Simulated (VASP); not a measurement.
Here is a VASP 6.6.1 calculation.

The input INCAR:

```
ALGO     = Normal         # electronic algorithm
EDIFF    = 1E-7           # SCF threshold, eV
EDIFFG   = -0.05          # ionic threshold
ENCUT    = 600            # plane-wave cutoff, eV
GGA      = CA             # functional
GGA_COMPAT= False        
IBRION   = 2              # ionic algorithm
ISIF     = 3              # what is computed and relaxed
ISMEAR   = -1             # smearing method
ISPIN    = 2              # spin polarisation
LASPH    = True           # aspherical terms in the spheres
LCHARG   = False          # write CHGCAR
LMAXMIX  = 4              # l up to which the mixer works
LORBIT   = 11             # projections on sites
LREAL    = False          # projectors in reciprocal space
LWAVE    = False          # write WAVECAR
MAGMOM   = 2.6 0          # initial moments
NELM     = 200            # most SCF steps
NELMIN   = 4            
NSW      = 60             # ionic steps
PREC     = Accurate       # precision mode
SIGMA    = 0.005          # smearing width, eV
```

KPOINTS

```
k-points
0
Gamma
  6 6 6
```

POSCAR

```
FeAs
1.0
    0.0000000000      2.5993774900      2.5993774900
    2.5993774900      0.0000000000      2.5993774900
    2.5993774900      2.5993774900      0.0000000000
Fe As
1 1
Direct
    0.0000000000      0.0000000000      0.0000000000
    0.5000000000      0.5000000000      0.5000000000
```

Potentials or basis: VASP PAW LDA potentials, release 64 (Fe, As).

The run is started by

```sh
$ cat potpaw_LDA.64/Fe/POTCAR potpaw_LDA.64/As/POTCAR > POTCAR
$ mpirun -np 1 vasp_std > vasp.out
```

(1) Predict the space group after relaxing (to 0.1 Å).

(2) Estimate the relaxed cell.

(3) Estimate the net moment.

## Answers

(1) Fm-3m (No. 225).

(2) a = 3.343 Å, b = 3.343 Å, c = 3.343 Å, α = 60.00°, β = 60.00°, γ = 60.00°.

(3) 0.28 μB per cell.

Cost: the LDA cell relaxation behind this (2 atoms in its input) took 1.7 min of wall time on one MPI rank of Intel Xeon (Emerald Rapids). The host was shared with other jobs.
